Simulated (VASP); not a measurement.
Write the native input for VASP 6.6.1 that does the following.

| Item | Value |
| --- | --- |
| Task | single point |
| Functional | PBE |
| Dispersion | D3(BJ) |
| Potentials or basis | VASP PAW PBE potentials, release 64 (Hf_pv, S, Se) |
| Cutoff | 400 eV |
| k mesh | 9 × 9 × 1 |
| Occupations | gaussian, width 0.02 eV |
| Spin | no spin polarisation |
| Dipole correction | yes |
| Further INCAR settings | ALGO = Normal; EDIFF = 1e-06; NBANDS = 18; NELMDL = -8 |

The structure of HfSeS lies in POSCAR:

```
HfSeS
1.0
    3.5050000000      0.0000000000      0.0000000000
   -1.7525000000      3.0354190403      0.0000000000
    0.0000000000      0.0000000000     32.0000000000
Hf S Se
1 1 1
Direct
    0.0000000000      0.0000000000      0.5024143740
    0.3333333333      0.6666666667      0.5495582479
    0.3333333333      0.6666666667      0.4480269979
```

The input as run:

INCAR

```
PREC = Accurate ; ENCUT = 400
EDIFF = 1E-6 ; ISMEAR = 0
SIGMA = 0.02 ; LREAL = F
LASPH = T ; NELM = 120
ALGO = Normal ; ISIF = 2
LWAVE = F ; LCHARG = F
LDIPOL = T ; IDIPOL = 3
DIPOL = 0.5 0.5 0.500 ; GGA = PE
IVDW = 12 ; NBANDS = 18
GGA_COMPAT = F ; NELMDL = -8
```

KPOINTS

```
Automatic mesh
0
Gamma
  9 9 1
```

Potentials or basis: VASP PAW PBE potentials, release 64 (Hf_pv, S, Se).

Run with:

```console
$ cat potpaw_PBE.64/Hf_pv/POTCAR potpaw_PBE.64/S/POTCAR potpaw_PBE.64/Se/POTCAR > POTCAR
$ mpirun -np 1 vasp_std > vasp.out
```

Results of the run:

The largest force is 0.256 eV/Å, the band gap on the k mesh is 0.77 eV (least direct gap 1.12 eV) and the dispersion energy per atom is -0.260 eV.

Caveat: semilocal functionals underestimate gaps, and a narrow one can read as zero; spin-orbit coupling is left out, which moves the levels of the heavy elements.

Run time: 65 s on 1 thread of Intel Xeon 8481C, on a shared host, peak memory 0.35 GiB.
